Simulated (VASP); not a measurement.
A run of VASP 6.6.1 is set up as follows.

The input POSCAR:

```
BaCaS2
1.0
    4.2899862611      0.0000000000      0.0000000000
    0.0000000000      4.2899862611      0.0000000000
    0.0000000000      0.0000000000      6.0568273749
Ca S Ba
1 2 1
Direct
    0.0000000000      0.0000000000      0.0000000000
    0.0000000000      0.0000000000      0.5000000000
    0.5000000000      0.5000000000      0.0000000000
    0.5000000000      0.5000000000      0.5000000000
```

File INCAR.step1:

```
ALGO     = Normal         # electronic algorithm
EDIFF    = 1E-4           # SCF threshold, eV
ENCUT    = 520            # plane-wave cutoff, eV
GGA      = PE             # functional
ISMEAR   = 0              # smearing method
LASPH    = True           # aspherical terms in the spheres
LCHARG   = False          # write CHGCAR
LREAL    = False          # projectors in reciprocal space
LWAVE    = True           # write WAVECAR
NBANDS   = 24             # bands
NELM     = 100            # most SCF steps
PREC     = Accurate       # precision mode
SIGMA    = 0.01           # smearing width, eV
```

Contents of INCAR.step2:

```
ALGO     = Normal         # electronic algorithm
EDIFF    = 1E-6           # SCF threshold, eV
ENCUT    = 520            # plane-wave cutoff, eV
ISIF     = 2              # what is computed and relaxed
ISMEAR   = 0              # smearing method
ISTART   = 1            
LASPH    = True           # aspherical terms in the spheres
LCHARG   = False          # write CHGCAR
LMIXTAU  = True         
LREAL    = False          # projectors in reciprocal space
LWAVE    = False          # write WAVECAR
METAGGA  = R2SCAN         # meta-GGA
NBANDS   = 24             # bands
NELM     = 100            # most SCF steps
PREC     = Accurate       # precision mode
SIGMA    = 0.01           # smearing width, eV
```

Contents of KPOINTS:

```
k-points
0
Gamma
  6 6 4
```

Potentials or basis: VASP PAW PBE potentials, release 64 (Ca_sv, S, Ba_sv).

Launch:

```sh
$ cat potpaw_PBE.64/Ca_sv/POTCAR potpaw_PBE.64/S/POTCAR potpaw_PBE.64/Ba_sv/POTCAR > POTCAR
$ cp INCAR.step1 INCAR
$ mpirun -np 1 vasp_std > vasp.out
$ cp INCAR.step2 INCAR
$ mpirun -np 1 vasp_std > vasp.out
```

**Question.** Predict the pressure.

**Answer.** 2.3 GPa.

**Question.** Predict the band gap on the k mesh.

**Answer.** 2.46 eV.

Caveat: the PAW data sets were made with another functional, which shifts forces and pressure a little; spin-orbit coupling is left out, which moves the levels of the heavy elements. A k mesh can miss the band edges.

The r2SCAN single point behind this (4 atoms in its input) took 6.2 min of wall time on one MPI rank of Intel Xeon 8259CL. The host was shared with other jobs, which can slow a run.
